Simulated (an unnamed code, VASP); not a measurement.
One calculation of Pt3F, two programs

```
CELL_PARAMETERS angstrom
2.75314 0.00000 0.00000
0.00000 2.75314 0.00000
0.00000 0.00000 20.77173
ATOMIC_POSITIONS crystal
Pt 0.50000 0.50000 0.19257
Pt 0.00000 0.00000 0.28338
Pt 0.50000 0.50000 0.37415
F 0.83333 0.50000 0.45599
```

Alike in both runs: task single point; functional LDA; k mesh 10 × 10 × 1; occupations gaussian, width 0.1 eV; collinear spin.

|  | VASP | unnamed code |
| --- | --- | --- |
| version | VASP 6.6.1 | unnamed code |
| potentials or method | VASP PAW LDA potentials, release 64 (Pt, F) | scalar-relativistic, plane waves, PAW |
| plane-wave cutoff (eV) | 520 | 420 |
| valence electrons in the cell | 37 | 61 |

```csv
,VASP,unnamed code,unnamed code less VASP
gap on the k mesh at the Fermi level (eV),none,none,-
rms of the force components (eV/Å),0.272,0.266,-0.0063
net moment per atom (μB),0.00,0.00,0.000
```

The unnamed code warns that its potentials were made for another functional, while VASP's fit it. LDA's correlation is that of Perdew and Zunger in VASP and of Perdew and Wang (1992) in the unnamed code. Atom by atom the forces differ by 0.082 eV/Å (rms over components). A gap of «none» marks a metal or a gap that the smearing closes. VASP's potentials hold 37 valence electrons a cell and the unnamed code's 61, so a difference there can come from the potentials and not from the codes. The unnamed code's warnings: seeded moment not kept.

Spin-orbit coupling is off throughout.

Time and hardware:

|  | VASP | unnamed code |
| --- | --- | --- |
| wall time | not given | 32 s |
| run on | 1 core | 1 thread |
| processor | Intel Xeon 8259CL | Intel Xeon 6975P-C (Granite Rapids) |
| launch command | `mpirun -np 1 vasp_std > vasp.out` | `dft run input.yaml --threads 1 --pin off --max-ram 3072MiB --backend cpu --events-out ev --progress --plain --runs-dir out` |

Each time is that of a single run on a host shared with other jobs, which can slow it. A run may also have computed things that aren't shown. The unnamed code was a development build.
